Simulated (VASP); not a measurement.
# HfSi3O8 (P-4m2) in VASP: single point with PBE

Aim: the single point of HfSi3O8 with PBE.

Everything below comes from runs of VASP 6.6.1. Logs are shortened: lines on timing, memory, paths and dates and some standing lists are left out, and cuts for length are marked.

### Step 1. The cell of the first run

The structure is tetragonal, space group P-4m2 (No. 115). Conventional cell: a = 5.501 Å, b = 5.501 Å, c = 7.986 Å, α = 90.00°, β = 90.00°, γ = 90.00°. Hf (site symmetry -4m2) has 4 O at 1.93 Å within 2.6 Å. Within 2.2 Å of Si (site symmetry 2mm) lie 4 O at 1.62 to 1.63 Å. Within 2.2 Å of Si (site symmetry -4m2) lie 4 O at 1.63 Å. O (site symmetry m) has 1 Si at 1.62 Å and 1 Hf at 1.93 Å within 2.2 Å. Within 2.2 Å of O (site symmetry m) lie 2 Si at 1.63 Å.

### Step 2. Single point, PBE

POSCAR reads:

```
HfSi3O8
1.0
    5.5014551000      0.0000000000      0.0000000000
    0.0000000000      5.5014551000      0.0000000000
    0.0000000000      0.0000000000      7.9863852000
Hf Si O
1 3 8
Direct
    0.0000000000      0.0000000000      0.5000000000
    0.5000000000      0.0000000000      0.7792900000
    0.0000000000      0.5000000000      0.2207100000
    0.5000000000      0.5000000000      0.0000000000
    0.7337650000      0.0000000000      0.6566200000
    0.2490620000      0.5000000000      0.1090850000
    0.2662350000      0.0000000000      0.6566200000
    0.7509380000      0.5000000000      0.1090850000
    0.0000000000      0.2662350000      0.3433800000
    0.5000000000      0.7509380000      0.8909150000
    0.0000000000      0.7337650000      0.3433800000
    0.5000000000      0.2490620000      0.8909150000
```

INCAR.step1 reads:

```
SYSTEM = HfSi3O8
PREC     = Accurate       ! precision mode
ENCUT    = 520            ! plane-wave cutoff, eV
EDIFF    = 1E-7           ! SCF threshold, eV
ISMEAR   = 0              ! smearing method
SIGMA    = 0.02           ! smearing width, eV
LREAL    = .FALSE.        ! projectors in reciprocal space
LASPH    = .TRUE.         ! aspherical terms in the spheres
NELM     = 80             ! most SCF steps
ALGO     = Normal         ! electronic algorithm
ISIF     = 2              ! what is computed and relaxed
LWAVE    = .FALSE.        ! write WAVECAR
LCHARG   = .TRUE.         ! write CHGCAR
LMAXMIX  = 4              ! l up to which the mixer works
GGA      = PE             ! functional
NBANDS   = 47             ! bands
```

KPOINTS.step1 reads:

```
Automatic mesh
0
G
  4 4 4
  0 0 0
```

INCAR.step2 reads:

```
SYSTEM = HfSi3O8
PREC     = Accurate       ! precision mode
ENCUT    = 520            ! plane-wave cutoff, eV
EDIFF    = 1E-7           ! SCF threshold, eV
ISMEAR   = -5             ! smearing method
SIGMA    = 0.02           ! smearing width, eV
LREAL    = .FALSE.        ! projectors in reciprocal space
LASPH    = .TRUE.         ! aspherical terms in the spheres
NELM     = 80             ! most SCF steps
ALGO     = Normal         ! electronic algorithm
ISIF     = 2              ! what is computed and relaxed
LWAVE    = .FALSE.        ! write WAVECAR
LCHARG   = .FALSE.        ! write CHGCAR
LMAXMIX  = 4              ! l up to which the mixer works
GGA      = PE             ! functional
LORBIT   = 11             ! projections on sites
NBANDS   = 47             ! bands
NEDOS    = 2001           ! points of the DOS
ICHARG   = 11             ! starting density
```

KPOINTS.step2 reads:

```
Automatic mesh
0
G
  6 6 6
  0 0 0
```

Potentials or basis: VASP PAW PBE potentials, release 64 (Hf_pv, Si, O).

Run with:

```bash
$ cat potpaw_PBE.64/Hf_pv/POTCAR potpaw_PBE.64/Si/POTCAR potpaw_PBE.64/O/POTCAR > POTCAR
$ cp INCAR.step1 INCAR
$ cp KPOINTS.step1 KPOINTS
$ mpirun -np 1 vasp_std > vasp.out
$ cp INCAR.step2 INCAR
$ cp KPOINTS.step2 KPOINTS
$ mpirun -np 1 vasp_std > vasp.out
```

OUTCAR:

```text
SYSTEM = HfSi3O8
   PREC = Accurate
   ENCUT = 520
   EDIFF = 1E-7
   ISMEAR = -5
   LREAL = .FALSE.
   LASPH = .TRUE.
   NELM = 80
   ISIF = 2
   GGA = PE
   LORBIT = 11
   ICHARG = 11

 ion  position               nearest neighbor table
   1  0.000  0.000  0.500-   5 1.93   7 1.93   9 1.93  11 1.93
   2  0.500  0.000  0.779-   5 1.62   7 1.62  10 1.63  12 1.63
   3  0.000  0.500  0.221-   9 1.62  11 1.62   6 1.63   8 1.63
   4  0.500  0.500  0.000-   6 1.63   8 1.63  10 1.63  12 1.63
   5  0.734  0.000  0.657-   2 1.62   1 1.93
   6  0.249  0.500  0.109-   4 1.63   3 1.63
   7  0.266  0.000  0.657-   2 1.62   1 1.93
   8  0.751  0.500  0.109-   4 1.63   3 1.63
   9  0.000  0.266  0.343-   3 1.62   1 1.93
  10  0.500  0.751  0.891-   4 1.63   2 1.63
  11  0.000  0.734  0.343-   3 1.62   1 1.93
  12  0.500  0.249  0.891-   4 1.63   2 1.63

  LATTYP: Found a simple tetragonal cell.
 ALAT       =     5.5014551000
 C/A-ratio  =     1.4516859730

  Lattice vectors:

 A1 = (   5.5014551000,   0.0000000000,   0.0000000000)
 A2 = (   0.0000000000,   5.5014551000,   0.0000000000)
 A3 = (   0.0000000000,   0.0000000000,   7.9863852000)

Analysis of symmetry for initial positions (statically):
=====================================================================
 Subroutine PRICEL returns:
 Original cell was already a primitive cell.

 Routine SETGRP: Setting up the symmetry group for a
 simple tetragonal supercell.

 Subroutine GETGRP returns: Found  8 space group operations
 (whereof  8 operations were pure point group operations)
 out of a pool of 16 trial point group operations.

The static configuration has the point symmetry D_2d.

Analysis of symmetry for dynamics (positions and initial velocities):
=====================================================================
 Subroutine PRICEL returns:
 Original cell was already a primitive cell.

 Routine SETGRP: Setting up the symmetry group for a
 simple tetragonal supercell.

 Subroutine GETGRP returns: Found  8 space group operations
 (whereof  8 operations were pure point group operations)
 out of a pool of 16 trial point group operations.

The dynamic configuration has the point symmetry D_2d.

 Subroutine INISYM returns: Found  8 space group operations
 (whereof  8 operations are pure point group operations),
 and found     1 'primitive' translations

----------------------------------------------------------------------------------------

                                     Primitive cell

  volume of cell :     241.7160

  direct lattice vectors                    reciprocal lattice vectors
     5.501455100  0.000000000  0.000000000     0.181770092  0.000000000  0.000000000
     0.000000000  5.501455100  0.000000000     0.000000000  0.181770092  0.000000000
     0.000000000  0.000000000  7.986385200     0.000000000  0.000000000  0.125213094

  length of vectors
     5.501455100  5.501455100  7.986385200     0.181770092  0.181770092  0.125213094

  position of ions in fractional coordinates (direct lattice)
     0.000000000  0.000000000  0.500000000
     0.500000000  0.000000000  0.779290000
     0.000000000  0.500000000  0.220710000
     0.500000000  0.500000000  0.000000000
     0.733765000  0.000000000  0.656620000
     0.249062000  0.500000000  0.109085000
     0.266235000  0.000000000  0.656620000
     0.750938000  0.500000000  0.109085000
     0.000000000  0.266235000  0.343380000
     0.500000000  0.750938000  0.890915000
     0.000000000  0.733765000  0.343380000
     0.500000000  0.249062000  0.890915000

  ion indices of the primitive-cell ions
   primitive index   ion index
                 1           1
                 2           2
                 3           3
                 4           4
                 5           5
                 6           6
                 7           7
                 8           8
                 9           9
                10          10
[... 23 lines left out ...]

 TETIRR: Found    324 inequivalent tetrahedra from     1296

 Subroutine IBZKPT returns following result:
 ===========================================

 Found     40 irreducible k-points:

 Following reciprocal coordinates:
            Coordinates               Weight
  0.000000  0.000000  0.000000      1.000000
  0.166667  0.000000  0.000000      4.000000
  0.333333  0.000000  0.000000      4.000000
  0.500000  0.000000  0.000000      2.000000
  0.166667  0.166667  0.000000      4.000000
  0.333333  0.166667  0.000000      8.000000
[... 16 lines left out ...]
  0.333333  0.000000  0.333333      8.000000
  0.500000  0.000000  0.333333      4.000000
 [... further k-points ...]
   k-points           NKPTS =     40   k-points in BZ     NKDIM =     40   number of bands    NBANDS=     47
   number of dos      NEDOS =   2001   number of ions     NIONS =     12
   total plane-waves  NPLWV = 105840
   dimension x,y,z NGX =    42 NGY =   42 NGZ =   60
   dimension x,y,z NGXF=    84 NGYF=   84 NGZF=  120
   ions per type =               1   3   8
   NGX,Y,Z   is equivalent  to a cutoff of  12.69, 12.69, 12.49 a.u.
   NGXF,Y,Z  is equivalent  to a cutoff of  25.38, 25.38, 24.98 a.u.
 SYSTEM =  HfSi3O8
   PREC   = accura    normal or accurate (medium, high low for compatibility)
   ISTART =      0    job   : 0-new  1-cont  2-samecut
   ICHARG =     11    charge: 1-file 2-atom 10-const
   ISPIN  =      1    spin polarized calculation?
   LNONCOLLINEAR =      F non collinear calculations
   LSORBIT =      F    spin-orbit coupling
   LASPH  =      T    aspherical Exc in radial PAW
   ENCUT  =  520.0 eV  38.22 Ry    6.18 a.u.  10.23 10.23 14.85*2*pi/ulx,y,z
   NELM   =     80;   NELMIN=  2; NELMDL=  0     # of ELM steps
   EDIFF  = 0.1E-06   stopping-criterion for ELM
   LREAL  =      F    real-space projection
   EDIFFG = 0.1E-05   stopping-criterion for IOM
   NSW    =      0    number of steps for IOM
   IBRION =     -1    ionic relax: 0-MD 1-quasi-New 2-CG
   NFREE  =      0    steps in history (QN), initial steepest desc. (CG)
   ISIF   =      2    stress and relaxation
   ISYM   =      2    0-nonsym 1-usesym 2-fastsym
   POTIM  = 0.5000    time-step for ionic-motion
   TEBEG  =    0.0;   TEEND  =   0.0 temperature during run
   PSTRESS=    0.0 pullay stress
   NELECT =      70.0000    total number of electrons
   NUPDOWN=      -1.0000    fix difference up-down
   EMIN   =  10.00;   EMAX   =-10.00  energy-range for DOS
   EFERMI =   0.00;   METHOD = LEGACY
   ISMEAR =    -5;   SIGMA  =   0.02  broadening in eV -4-tet -1-fermi 0-gaus
   EFERMI_NEDOS =   21; number of points for ismear=-14 and -15
   IALGO  =     38    algorithm
   IMIX   =      4    mixing-type and parameters
     AMIX     =   0.40;   BMIX     =  1.00
     AMIX_MAG =   1.60;   BMIX_MAG =  1.00
  volume/ion in A,a.u.               =      20.14       135.93
  Fermi-wavevector in a.u.,A,eV,Ry     =   1.083110  2.046780 15.961352  1.173126
  Thomas-Fermi vector in A             =   2.219168
   LORBIT       =     11    0 simple, 1 ext, 2 COOP (PROOUT), +10 PAW based schemes
   GGA     = PE    functional components
   LHFCALC =     F    Hartree Fock is set to
   AEXX    =    0.0000 exact exchange contribution
   IVDW    =     0    specifies the selected vdW correction
   LEPSILON=     F    determine dielectric tensor
   LRPA    =     F    only Hartree local field effects (RPA)
 non-spin polarized calculation
 Fermi weights with tetrahedron method with Bloechl corrections
  energy-cutoff  :      520.00
  volume of cell :      241.72
 maximum number of plane-waves:      6548
 NGX is ok and might be reduce to    42

 number of electron      69.9999987 magnetization

 Free energy of the ion-electron system (eV)
  ---------------------------------------------------
  ext. energy  EPLUGINS =         0.00000000
  ---------------------------------------------------
  free energy    TOTEN  =      -100.71063587 eV

  energy without entropy =     -100.71063587  energy(sigma->0) =     -100.71063587

 E-fermi :  -1.5863     XC(G=0):  -7.0539

 val. band max:       -1.5959144989   @ k =   0.5000   0.0000   0.5000
 cond. band min:       3.0651768495   @ k =   0.0000   0.0000   0.0000
 fundamental gap:      4.6610913484
 Fermi energy:        -1.5862739139

 k-point     1 :       0.0000    0.0000    0.0000
  band No.  band energies     occupation
      1     -30.4544      2.00000
      2     -30.4544      2.00000
      3     -30.4287      2.00000
      4     -20.6231      2.00000
      5     -19.7595      2.00000
      6     -19.0794      2.00000
[... 1189 lines left out ...]
     46       7.4286      0.00000
     47       8.6616      0.00000

 [... further k-points ...]

------------------------ aborting loop because EDIFF is reached ----------------------------------------

  FORCE on cell =-STRESS in cart. coord.  units (eV):
  Direction    XX          YY          ZZ          XY          YZ          ZX
  --------------------------------------------------------------------------------------
  -------------------------------------------------------------------------------------
  Total       -0.3430083     -0.3430083     -0.4330655      0.0000000      0.0000000      0.0000000
  in kB       -2.2735777     -2.2735777     -2.8705079      0.0000000      0.0000000      0.0000000
  external PRESSURE =      -2.4725544 kB  Pullay stress =       0.0000000 kB

 VOLUME and BASIS-vectors are now :
 -----------------------------------------------------------------------------
  energy-cutoff  :      520.00
  volume of cell :      241.72
      direct lattice vectors                 reciprocal lattice vectors
     5.501455100  0.000000000  0.000000000     0.181770092  0.000000000  0.000000000
     0.000000000  5.501455100  0.000000000     0.000000000  0.181770092  0.000000000
     0.000000000  0.000000000  7.986385200     0.000000000  0.000000000  0.125213094

 POSITION                                       TOTAL-FORCE (eV/Angst)
 -----------------------------------------------------------------------------------
      0.00000      0.00000      3.99319        -0.000000      0.000000      0.000000
      2.75073      0.00000      6.22371        -0.000000      0.000000      0.039449
      0.00000      2.75073      1.76268        -0.000000      0.000000     -0.039449
      2.75073      2.75073      0.00000        -0.000000      0.000000      0.000000
      4.03678      0.00000      5.24402         0.147744      0.000000     -0.125008
      1.37020      2.75073      0.87119        -0.003387      0.000000      0.003951
      1.46468      0.00000      5.24402        -0.147744      0.000000     -0.125008
      4.13125      2.75073      0.87119         0.003387      0.000000      0.003951
      0.00000      1.46468      2.74236        -0.000000     -0.147744      0.125008
      2.75073      4.13125      7.11519        -0.000000      0.003387     -0.003951
      0.00000      4.03678      2.74236        -0.000000      0.147744      0.125008
      2.75073      1.37020      7.11519        -0.000000     -0.003387     -0.003951
 -----------------------------------------------------------------------------------
    total drift:                                0.000000     -0.000000     -0.000000

  FREE ENERGIE OF THE ION-ELECTRON SYSTEM (eV)
  ---------------------------------------------------
  free  energy   TOTEN  =      -100.7106358727 eV

  energy  without entropy=     -100.7106358727  energy(sigma->0) =     -100.71063587

 total charge

# of ion       s       p       d       tot
------------------------------------------
    1        0.348   6.693   1.725   8.766
    2        0.636   0.977   0.000   1.612
    3        0.636   0.977   0.000   1.612
    4        0.616   0.946   0.000   1.562
    5        1.557   3.623   0.000   5.180
    6        1.538   3.690   0.000   5.229
    7        1.557   3.623   0.000   5.180
    8        1.538   3.690   0.000   5.229
    9        1.557   3.623   0.000   5.180
   10        1.538   3.690   0.000   5.229
   11        1.557   3.623   0.000   5.180
   12        1.538   3.690   0.000   5.229
--------------------------------------------------
tot         14.615  38.845   1.725  55.185
```

Run time: 14 min. Hardware: 1 thread of Intel Xeon Platinum 8259CL at 2.50GHz (Skylake/Cascade Lake), shared host; peak memory 0.53 GiB.

Results:

- Valence electrons inside the program's atomic spheres: Hf 8.77; Si 1.61, 1.56 (each value once); O 5.18, 5.23 (each value once)

Caveat: spin-orbit coupling is left out, which moves the levels of the heavy elements.
